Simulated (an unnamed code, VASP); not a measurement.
This is a calculation of Te for VASP 6.6.1.

The input INCAR:

```
SYSTEM = Te
ALGO = Normal
EDIFF = 1E-7
ENCUT = 520
GGA = CA
GGA_COMPAT = .FALSE.
ISIF = 2
ISMEAR = -5
LASPH = .TRUE.
LCHARG = .FALSE.
LORBIT = 11
LORBMOM = .TRUE.
LREAL = .FALSE.
LSORBIT = .TRUE.
LWAVE = .FALSE.
MAGMOM = 0 0 0 0 0 0 0 0 0
NBANDS = 31
NELM = 150
PREC = Accurate
SIGMA = 0.1
```

Contents of KPOINTS:

```
k-points
0
G
  7 7 5
  0 0 0
```

The input POSCAR:

```
Te
1.0
    4.3868289839      0.0000000000      0.0000000000
   -2.1934144919      3.7991053421      0.0000000000
    0.0000000000      0.0000000000      5.8349788491
Te
3
Direct
    0.7310000000      0.7310000000      0.5000000000
    0.0000000000      0.2690000000      0.8333333333
    0.2690000000      0.0000000000      0.1666666667
```

Potentials or basis: VASP PAW LDA potentials, release 64 (Te).

The run is started by

```sh
$ cat potpaw_LDA.64/Te/POTCAR > POTCAR
$ mpirun -np 1 vasp_ncl > vasp.out
```

Task: Translate it to the unnamed code. Potentials there: unnamed-code PAW.

Result: As run (the cutoff follows the program's own potentials):

input.yaml

```yaml
crystal:
  lattice:
    - [4.3868289839, 0.0, 0.0]
    - [-2.1934144919, 3.7991053421, 0.0]
    - [0.0, 0.0, 5.8349788491]
  atoms:
    - { symbol: Te, position: [0.731, 0.731, 0.5] }
    - { symbol: Te, position: [0.0, 0.269, 0.8333333333] }
    - { symbol: Te, position: [0.269, 0.0, 0.1666666667] }
hamiltonian:
  xc: lda
  pseudopotentials: { kind: paw_fr }
magnetization:
  noncollinear: true
  spin_orbit: true
kpoints:
  mp_grid: { grid: [7, 7, 5] }
scf:
  occupations: { method: tetrahedron }
output:
  forces: true
  stress: true
```

Potentials or basis: unnamed-code PAW.

Command:

```sh
$ dft run input.yaml --threads 2 --pin off --max-ram 5120MiB --backend cpu --events-out ev --progress --plain --runs-dir out
```

Both were run:

|  | VASP | unnamed code | unnamed code less VASP |
| --- | --- | --- | --- |
| pressure (GPa) | 0.8 | 0.7 | -0.15 |
| traceless stress, the component that is largest in VASP (GPa) | 0.95 | 0.88 | -0.077 |
| rms of the force components (eV/Å) | 0.210 | 0.188 | -0.0224 |

LDA's correlation is that of Perdew and Zunger in VASP and of Perdew and Wang (1992) in the unnamed code. Atom by atom the forces differ by 0.022 eV/Å (rms over components). VASP's potentials hold 18 valence electrons a cell and the unnamed code's 48, so a difference there can come from the potentials and not from the codes.

Noted on the unnamed code's run: odd divisions of the mesh miss points on the zone boundary, where band edges often lie, so the gap on the mesh can be too wide.

Cost of the runs:

|  | VASP | unnamed code |
| --- | --- | --- |
| wall time | not given | 11 s |
| run on | 1 core | 2 threads |
| processor | Intel Xeon Platinum 8124M (Skylake/Cascade Lake) | Intel Xeon Platinum 8488C (Sapphire Rapids) |
| launch command | `mpirun -np 1 vasp_ncl > vasp.out` | `dft run input.yaml --threads 2 --pin off --max-ram 5120MiB --backend cpu --events-out ev --progress --plain --runs-dir out` |

Each time is that of a single run on a host shared with other jobs, which can slow it. A run may also have computed things that aren't shown. The unnamed code was a development build. These times show the scale of the cost.
